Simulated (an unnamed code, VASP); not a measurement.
## Cd2S in VASP and in the unnamed code

```
Cd S
1.0
     0.00000    4.03512    4.03512
     4.03512    0.00000    4.03512
     4.03512    4.03512    0.00000
Cd S
4 2
Direct
  0.12500 0.62500 0.12500
  0.12500 0.12500 0.62500
  0.62500 0.12500 0.12500
  0.12500 0.12500 0.12500
  0.75000 0.75000 0.75000
  0.50000 0.50000 0.50000
```

Change from the starting cell: species swapped into the YbFe2 type (Fd-3m, No. 227).

Alike in both runs: functional PBE; k mesh 8 × 8 × 8; occupations gaussian, width 0.02 eV; no spin polarisation.

The unnamed code relaxed the structure, and its values are those at the end. VASP's run is a single point on that final structure, the one shown.

```csv
,VASP,unnamed code
version,VASP 6.6.1,unnamed code
potentials or method,"VASP PAW PBE potentials, release 64 (Cd, S)","scalar-relativistic, plane waves, PAW"
plane-wave cutoff (eV),520,420
valence electrons in the cell,60,92
```

VASP gave:

| Item | Value |
| --- | --- |
| gap on the k mesh at the Fermi level (eV) | 0.35 |
| least direct gap on the mesh (eV) | 0.60 |
| pressure (GPa) | 0.3 |

Task: Estimate the unnamed code's values.

Result: gap on the k mesh at the Fermi level (eV): 0.35; least direct gap on the mesh (eV): 0.61; pressure (GPa): 0.0.

VASP's potentials hold 60 valence electrons a cell and the unnamed code's 92, so a difference there can come from the potentials and not from the codes.

Run times:

|  | VASP | unnamed code |
| --- | --- | --- |
| wall time | not given | 24 s |
| run on | 1 core | 1 thread |
| processor | AMD EPYC 9R45 (Zen 5) | Arm Neoverse V2 |
| launch command | `mpirun -np 1 vasp_std > vasp.out` | `dft run input.yaml --threads 1 --pin off --max-ram 2048MiB --backend cpu --events-out ev --progress --plain --runs-dir out` |

Each run was timed once on a shared host, so it is rough. The unnamed code's time covers its whole relaxation, of 2 steps. The unnamed code was a development build. These times show the scale of the cost.
